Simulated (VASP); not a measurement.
Wanted: the native input for a VASP 6.6.1 run.

| Property | Result |
| --- | --- |
| Task | single point |
| Functional | PBEsol |
| Potentials or basis | VASP PAW PBE potentials, release 64 (Cu, Au) |
| Cutoff | 600 eV |
| k mesh | 18 × 18 × 14 |
| Occupations | gaussian, width 0.15 eV |
| Spin | no spin polarisation |
| Dipole correction | no |
| Further INCAR settings | ALGO = Normal; EDIFF = 1e-06; NBANDS = 18 |

The structure of CuAu lies in POSCAR:

```
CuAu
1.0
    2.8000000000      0.0000000000      0.0000000000
    0.0000000000      2.8000000000      0.0000000000
    0.0000000000      0.0000000000      3.6700000000
Cu Au
1 1
Direct
    0.5000000000      0.5000000000      0.5000000000
    0.0000000000      0.0000000000     -0.0408719346
```

This cell differs from its parent crystal: atom 2 (Au) moved by (+0.000, -0.150) A along y and z.

The input as run:

INCAR

```
SYSTEM = CuAu
PREC     = Accurate       ! precision mode
ENCUT    = 600            ! plane-wave cutoff, eV
EDIFF    = 1E-6           ! SCF threshold, eV
ISMEAR   = 0              ! smearing method
SIGMA    = 0.15           ! smearing width, eV
LREAL    = .FALSE.        ! projectors in reciprocal space
LASPH    = .TRUE.         ! aspherical terms in the spheres
NELM     = 120            ! most SCF steps
ALGO     = Normal         ! electronic algorithm
ISIF     = 2              ! what is computed and relaxed
LWAVE    = .FALSE.        ! write WAVECAR
LCHARG   = .FALSE.        ! write CHGCAR
GGA      = PS             ! functional
NBANDS   = 18             ! bands
GGA_COMPAT= .FALSE.
```

KPOINTS

```
Automatic mesh
0
G
  18 18 14
  0 0 0
```

Potentials or basis: VASP PAW PBE potentials, release 64 (Cu, Au).

Run with:

```bash
$ cat potpaw_PBE.64/Cu/POTCAR potpaw_PBE.64/Au/POTCAR > POTCAR
$ mpirun -np 1 vasp_std > vasp.out
```

Results of the run:

```yaml
Pressure: 0.2 GPa
Largest_force: 1.036 eV/Å
Band_gap_on_the_k_mesh: zero (bands 11 and 12 overlap by 7.26 eV)
```

Caveat: the cell differs from its parent crystal (atom 2 (Au) moved by (+0.000, -0.150) A along y and z); the PAW data sets were made with another functional, which shifts forces and pressure a little; spin-orbit coupling is left out, which moves the levels of the heavy elements.

Run time: 6.7 min on 1 thread of Oxide Virtual Turin-like Processor, with other jobs on the host, peak memory 0.36 GiB.
